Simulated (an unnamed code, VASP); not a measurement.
## AlN: VASP beside the unnamed code

```
Al N
1.0
     3.25000    0.00000    0.00000
    -1.62500    2.81458    0.00000
     0.00000    0.00000    4.82611
Al N
2 2
Cartesian
  0.0000 1.8764 -0.0400
  1.6250 0.9382 2.3731
  0.0000 1.8764 1.8739
  1.6250 0.9382 4.2870
```

Alike in both runs: task single point; functional r2SCAN; k mesh 6 × 6 × 4; no spin polarisation.

```csv
,VASP,unnamed code
version,VASP 6.6.1,unnamed code
potentials or method,"VASP PAW PBE potentials, release 64 (Al, N)","scalar-relativistic, plane waves, PAW"
plane-wave cutoff (eV),660,500
occupations,"gaussian, width 0.01 eV",fixed
valence electrons in the cell,16,16
```

The unnamed code gave:

| Quantity | Value |
| --- | --- |
| gap on the k mesh at the Fermi level (eV) | 3.91 |
| least direct gap on the mesh (eV) | 3.91 |

Task: What did VASP give for the same quantities?

Result: gap on the k mesh at the Fermi level (eV): 3.94; least direct gap on the mesh (eV): 3.94.

VASP's potentials were made for PBE, not for r2SCAN.

How long it took:

- unnamed code: 0.89 s of wall time on 4 threads of an Arm Neoverse V1, started by `dft run input.yaml --threads 4 --pin off --max-ram 11264MiB --backend cpu --events-out ev --progress --plain --runs-dir out`.

Each run was timed once on a shared host, so it is rough. A run may also have computed things that aren't shown. The unnamed code was a development build. These times show the scale of the cost.
